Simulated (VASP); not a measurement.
# TaN: relaxation of cell and atoms with PBE

TaN:

```
Ta N
1.0
     1.53658    0.91694    2.51844
     1.50684   -0.92256   -2.49823
    -1.54631    4.54324   -2.49781
Ta N
2 2
Direct
  0.00024 0.53602 0.47959
  0.05553 0.92687 0.02738
  0.51997 0.34319 0.74627
  0.42426 0.69392 0.24676
```

| Property | Result |
| --- | --- |
| Program | VASP 6.6.1 |
| Task | relaxation of cell and atoms |
| Functional | PBE |
| Potentials or basis | VASP PAW PBE potentials, release 64 (Ta_pv, N) |
| Cutoff | 600 eV |
| k mesh | 8 × 8 × 8 |
| Occupations | gaussian, width 0.2 eV |
| Spin | no spin polarisation |
| Dipole correction | no |
| Further INCAR settings | ALGO = Normal; EDIFF = 1e-07; IBRION = 2; EDIFFG = -0.025; NSW = 80; ISIF = 3 |

```json
{
  "Relaxed volume": "10.80 Å³/atom",
  "Relaxed cell": "a = 3.112 Å, b = 3.115 Å, c = 5.446 Å, α = 90.08°, β = 106.57°, γ = 119.97°",
  "Space group after relaxing (to 0.1 Å)": "Fm-3m (No. 225)",
  "Energy gained by relaxing": "484.8 meV/atom",
  "Ionic steps": "33",
  "Pressure after relaxing": "0.1 GPa",
  "Largest force after relaxing": "0.025 eV/Å"
}
```

Forces in eV/Å, atoms in the order of the input:
```
Ta   0.012 -0.009 -0.015
Ta  -0.003  0.000 -0.014
N    0.000  0.014  0.021
N   -0.010 -0.004  0.008
```

Stress tensor (GPa, compression positive):
```
 0.16  0.01  0.06
 0.01  0.02 -0.13
 0.06 -0.13  0.17
```

The path:
```
step  energy change (eV)  largest force (eV/Å)  pressure (GPa)  volume (Å³)
   1              0.0000                6.3741           43.34        41.62
   2              1.6562                0.7321          -45.51        60.82
   3             -1.2871                1.7412          -16.52        47.48
   4             -1.3433                1.9298          -11.62        46.64
   5             -1.3581                2.1127           -6.71        45.89
   6             -1.6736                1.0198            2.49        43.99
   7             -1.6866                0.8059            5.73        43.54
   8             -1.7193                0.4728           -5.93        45.04
   9             -1.7334                0.4154           -2.11        44.50
  10             -1.7551                0.3431            0.40        44.04
  11             -1.7564                0.3811            1.25        43.90
  12             -1.7713                0.4137           -1.33        44.13
  13             -1.7795                0.6312           -5.52        44.55
  14             -1.7828                0.6555           -5.53        44.53
  15             -1.7925                0.7235           -5.51        44.47
  16             -1.8093                0.8262           -5.25        44.34
  17             -1.8123                0.9126           -3.67        44.07
  18             -1.8174                0.8747           -4.67        44.21
  19             -1.8361                0.8362           -3.28        43.97
  20             -1.8730                0.6978            1.31        43.24
  21             -1.8388                0.5965           12.64        41.81
  22             -1.8790                0.6576            4.02        42.86
  23             -1.8995                0.5235            2.43        43.01
  24             -1.9237                0.2602           -1.61        43.46
  25             -1.9297                0.2278           -0.47        43.29
  26             -1.9324                0.1965            0.96        43.09
  27             -1.9350                0.1333            0.12        43.20
  28             -1.9363                0.0862           -0.95        43.33
  29             -1.9379                0.0683           -0.02        43.21
  30             -1.9380                0.0675            0.34        43.16
  31             -1.9386                0.0535            0.01        43.20
  32             -1.9388                0.0457           -0.31        43.24
  33             -1.9390                0.0248            0.12        43.18
```

Final structure:
```
Ta N
1.0
     1.55600    0.89886    2.54125
     1.55910   -0.90011   -2.54230
    -1.55798    4.54935   -2.55736
Ta N
2 2
Cartesian
  1.5545 2.7245 -0.0073
  -1.5567 4.5490 -2.5565
  -0.0007 3.6354 -1.2844
  1.5585 0.9120 -1.2762
```

Levels at points of the mesh, in eV from the Fermi level:
```csv
k point,band 14,band 15,band 16,band 17,band 18,band 19
"(0.00, 0.00, 0.00)",-3.79,-2.20,-2.04,-2.03,0.04,0.04
"(0.50, 0.00, 0.00)",-4.66,-4.60,1.69,1.93,2.01,2.04
"(0.00, 0.50, 0.00)",-6.25,-2.11,-2.09,2.53,2.54,2.58
"(0.50, 0.50, 0.00)",-6.27,-2.10,-2.09,2.53,2.54,2.59
"(0.00, 0.00, 0.50)",-6.17,-0.78,-0.77,-0.40,-0.39,-0.38
"(0.50, 0.00, 0.50)",-6.27,-2.10,-2.09,2.53,2.54,2.59
"(0.00, 0.50, 0.50)",-4.67,-4.60,1.68,1.93,2.01,2.04
"(0.50, 0.50, 0.50)",-4.66,-4.60,1.70,1.93,2.01,2.04
```

Wall time 45 min on 1 thread of Intel(R) Xeon(R) 6975P-C (Granite Rapids), on a shared host, peak memory 0.37 GiB.

Caveat: the highest band is partly filled, so the run has too few bands; spin-orbit coupling is left out, which moves the levels of the heavy elements.
